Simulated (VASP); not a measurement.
Here is a VASP 6.6.1 calculation.

The input INCAR:

```
SYSTEM = Zr
PREC     = Accurate       ! precision mode
ENCUT    = 600            ! plane-wave cutoff, eV
EDIFF    = 1E-6           ! SCF threshold, eV
ISMEAR   = -1             ! smearing method
SIGMA    = 0.1            ! smearing width, eV
LREAL    = .False.        ! projectors in reciprocal space
LASPH    = .True.         ! aspherical terms in the spheres
NELM     = 80             ! most SCF steps
ALGO     = Fast           ! electronic algorithm
ISIF     = 3              ! what is computed and relaxed
LWAVE    = .False.        ! write WAVECAR
LCHARG   = .False.        ! write CHGCAR
GGA      = PE             ! functional
IBRION   = 2              ! ionic algorithm
NSW      = 80             ! ionic steps
EDIFFG   = -0.002         ! ionic threshold
PSTRESS  = 53.4
```

File KPOINTS:

```
Automatic mesh
0
Gamma
  15 15 8
  0 0 0
```

Contents of POSCAR:

```
Zr
1.0
    3.1789772755      0.0000000000      0.0000000000
   -1.5894886377      2.7530750786      0.0000000000
    0.0000000000      0.0000000000      5.0833142438
Zr
2
Direct
    0.3333333333      0.6666666667      0.2500000000
    0.6666666667      0.3333333333      0.7500000000
```

Potentials or basis: VASP PAW PBE potentials, release 64 (Zr_sv).

Launch:

```sh
$ cat potpaw_PBE.64/Zr_sv/POTCAR > POTCAR
$ mpirun -np 1 vasp_std > vasp.out
```

(1) Predict the band gap on the k mesh.

(2) What does it give for the space group after relaxing (to 0.1 Å)?

Answers

(1) zero (bands 12 and 13 overlap by 1.33 eV).

(2) P6_3/mmc (No. 194).

Caveat: the cell is relaxed towards a set pressure, so the run minimises the enthalpy, not the energy.

The PBE cell relaxation behind this (2 atoms in its input) took 15 min (wall time) on one MPI rank of Intel Xeon Platinum 8259CL (Skylake/Cascade Lake). The host was shared with other jobs.
